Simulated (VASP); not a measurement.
Wanted: the native input for a VASP 6.6.1 run.

- Task: single point
- Functional: PBEsol
- Potentials or basis: VASP PAW PBE potentials, release 64 (Ga_d, N)
- Cutoff: 520 eV
- k mesh: 12 × 12 × 6
- Occupations: gaussian, width 0.05 eV
- Spin: no spin polarisation
- Dipole correction: no
- Further INCAR settings: ALGO = Normal; EDIFF = 1e-07; NBANDS = 26

The structure of GaN lies in POSCAR:

```
GaN
1.0
    3.1825784872      0.0000000000      0.0000000000
   -1.5912892436      2.7561938194      0.0000000000
    0.0000000000      0.0000000000      5.1854260795
Ga N
2 2
Direct
    0.3355598600      0.6619398298      0.9641017469
    0.6779849636      0.2608494263      0.4993424477
    0.3389161855      0.7540036327      0.3998596511
    0.6475389909      0.3232071112      0.8866961543
```

This cell differs from its parent crystal: atoms moved at random.

These files were run (other wordings do the same):

INCAR

```
SYSTEM = GaN
ALGO = Normal ; EDIFF = 1E-7
ENCUT = 520 ; GGA = PS
ISIF = 2 ; ISMEAR = 0
LASPH = .True. ; LCHARG = .True.
LELF = .True. ; LREAL = .False.
LVHAR = .True. ; LWAVE = .False.
NBANDS = 26 ; NELM = 100
PREC = Accurate ; SIGMA = 0.05
```

KPOINTS

```
k-points
0
Gamma
  12 12 6
  0 0 0
```

Potentials or basis: VASP PAW PBE potentials, release 64 (Ga_d, N).

Command:

```console
$ cat potpaw_PBE.64/Ga_d/POTCAR potpaw_PBE.64/N/POTCAR > POTCAR
$ mpirun -np 1 vasp_std > vasp.out
```

It gave:

- Pressure: 24.2 GPa
- Largest force: 15.712 eV/Å
- Band gap on the k mesh: 1.34 eV, direct

Caveat: the cell differs from its parent crystal (atoms moved at random); the PAW data sets were made with another functional, which shifts forces and pressure a little.

It took 2.5 min on 1 thread of Intel(R) Xeon(R) 6975P-C (Granite Rapids) (shared host), peak memory 0.49 GiB.
